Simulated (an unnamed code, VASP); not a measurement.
# Two plane-wave programs on In2Te2O

```
CELL_PARAMETERS angstrom
-2.16788 2.16788 6.83437
2.16788 -2.16788 6.83437
2.16788 2.16788 -6.83437
ATOMIC_POSITIONS crystal
In 0.34805 0.34805 0.00000
In 0.65195 0.65195 0.00000
Te 0.87101 0.87101 0.00000
Te 0.12899 0.12899 0.00000
O 0.00000 0.00000 0.00000
```

Change from the starting cell: species swapped into the Rb2NiO2 type (I4/mmm, No. 139).

Alike in both runs: task single point; functional PBE; k mesh 6 × 6 × 6; occupations gaussian, width 0.1 eV; no spin polarisation.

```csv
,VASP,unnamed code
version,VASP 6.6.1,unnamed code
potentials or method,"VASP PAW PBE potentials, release 64 (In_d, Te, O)","scalar-relativistic, plane waves, PAW"
plane-wave cutoff (eV),520,420
valence electrons in the cell,44,64
```

|  | VASP | unnamed code | unnamed code less VASP |
| --- | --- | --- | --- |
| gap on the k mesh at the Fermi level (eV) | none | none | - |
| pressure (GPa) | 16.2 | 16.1 | -0.20 |
| traceless stress, the component that is largest in VASP (GPa) | 24.71 | 24.28 | -0.434 |
| rms of the force components (eV/Å) | 2.758 | 2.701 | -0.0575 |

Atom by atom the forces differ by 0.058 eV/Å (rms over components). A gap of «none» marks a metal or a gap that the smearing closes. VASP's potentials hold 44 valence electrons a cell and the unnamed code's 64, so a difference there can come from the potentials and not from the codes.

Spin-orbit coupling is off throughout.

How long it took:

|  | VASP | unnamed code |
| --- | --- | --- |
| wall time | not given | 21 s |
| run on | 1 core | 1 thread |
| processor | Intel Xeon Platinum 8259CL (Skylake/Cascade Lake) | AMD EPYC (Zen 3) |
| launch command | `mpirun -np 1 vasp_std > vasp.out` | `dft run input.yaml --threads 1 --pin off --max-ram 2560MiB --backend cpu --events-out ev --progress --plain --runs-dir out` |

Each time is that of a single run on a shared host, so it is rough. A run may also have computed things that aren't shown. The unnamed code was a development build. These times show the scale of the cost.
